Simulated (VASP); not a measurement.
The system is MgSe.

```
Mg Se
1.0
     0.00000    3.02718    3.02718
     3.02718    0.00000    3.02718
     3.02718    3.02718    0.00000
Mg Se
1 1
Direct
  0.00000 0.00000 0.00000
  0.25000 0.25000 0.25000
```

Base run:

| Item | Value |
| --- | --- |
| Program | VASP 6.6.1 |
| Functional | PBE |
| Potentials or basis | VASP PAW PBE potentials, release 64 (Mg, Se) |
| Cutoff | 600 eV |
| k mesh | 8 × 8 × 8 |
| Occupations | gaussian, width 0.02 eV |
| Spin | no spin polarisation |

Its results: band gap on the k mesh 2.41 eV; pressure -1.3 GPa.

**Question.** The run is repeated on the same cell with these changes: dispersion from none to D4. What comes out?

**Answer.** Band gap on the k mesh 2.41 eV; pressure -2.8 GPa.

Dispersion adds attraction, which lowers the pressure at fixed volume and, as a term added to the energy, leaves the levels alone.

Wall time of the runs with 2 atoms in the input: PBE+D4 single point, 10 s; PBE single point, 11 s. They ran on one MPI rank of AMD EPYC 9R45 (Zen 5). Each time covers all that its run computed. The hosts were shared, so the times are rough.
